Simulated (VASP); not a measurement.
**HfSi (CsCl type): single point with PBE**

The system is HfSi (CsCl type).

```xyz
2
Lattice="3.1184 0.0000 0.0000 0.0000 3.1184 0.0000 0.0000 0.0000 3.1184" Properties=species:S:1:pos:R:3 pbc="T T T"
Hf    0.0000    0.0000    0.0000
Si    1.5592    1.5592    1.5592
```

| Property | Result |
| --- | --- |
| Program | VASP 6.6.1 |
| Task | single point |
| Functional | PBE |
| Potentials or basis | VASP PAW PBE potentials, release 64 (Hf_pv, Si) |
| Cutoff | 500 eV |
| k mesh | 13 × 13 × 13 |
| Occupations | fermi-dirac, width 0.05 eV |
| Spin | no spin polarisation |

```yaml
Pressure: 27.1 GPa
Band_gap_on_the_k_mesh: zero (bands 7 and 8 overlap by 2.95 eV)
```

Levels at points of the mesh, in eV from the Fermi level:
| k point | band 3 | band 4 | band 5 | band 6 | band 7 | band 8 | band 9 | band 10 | band 11 | band 12 |
| --- | --- | --- | --- | --- | --- | --- | --- | --- | --- | --- |
| (0.00, 0.00, 0.00) | -29.83 | -12.05 | -2.39 | -2.39 | 2.40 | 2.40 | 2.40 | 4.29 | 4.29 | 4.29 |

Run time: 16 s on 1 thread of Intel Xeon 8481C (shared host), peak memory 0.16 GiB.

Caveat: the cell stands under pressure; spin-orbit coupling is left out, which moves the levels of the heavy elements.
